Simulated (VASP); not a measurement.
BN:

```
B N
1.0
     0.00000    1.74583    1.74583
     1.74583    0.00000    1.74583
     1.74583    1.74583    0.00000
B N
1 1
Direct
  0.00000 0.00000 0.00000
  0.50000 0.50000 0.50000
```

Base run:

| Item | Value |
| --- | --- |
| Program | VASP 6.6.1 |
| Functional | PBE |
| Potentials or basis | VASP PAW PBE potentials, release 64 (B, N) |
| Cutoff | 600 eV |
| k mesh | 10 × 10 × 10 |
| Occupations | gaussian, width 0.01 eV |
| Spin | no spin polarisation |

Its results: band gap on the k mesh 1.34 eV, indirect (least direct gap 5.85 eV); pressure 3.6 GPa.

Task: After a change of settings the same cell gave: band gap on the k mesh 2.00 eV, indirect (least direct gap 6.42 eV); pressure 0.4 GPa. Which change was it?
A. functional from PBE to r2SCAN; cutoff from 600 eV to 660 eV; k mesh from 10 × 10 × 10 to 6 × 6 × 6
B. k mesh from 10 × 10 × 10 to 8 × 8 × 8
C. functional from PBE to PBEsol; k mesh from 10 × 10 × 10 to 6 × 6 × 6
D. functional from PBE to r2SCAN; cutoff from 600 eV to 660 eV; k mesh from 10 × 10 × 10 to 4 × 4 × 4

Result: D.

Caveats: some runs use coarse meshes; the PAW data sets were made with another functional, which shifts forces and pressure a little (some runs).

Wall times with 2 atoms in the input: PBEsol single point, 2.1 s; PBE single point (3 runs), 2.6 to 5 s each; r2SCAN single point (2 runs), 7.1 to 9 s each. They ran on one MPI rank of Intel Xeon 6975P-C (Granite Rapids). Launch command: `mpirun -np 1 vasp_std > vasp.out`. The times give a sense of scale, and aren't a controlled comparison. The hosts were shared with other jobs.
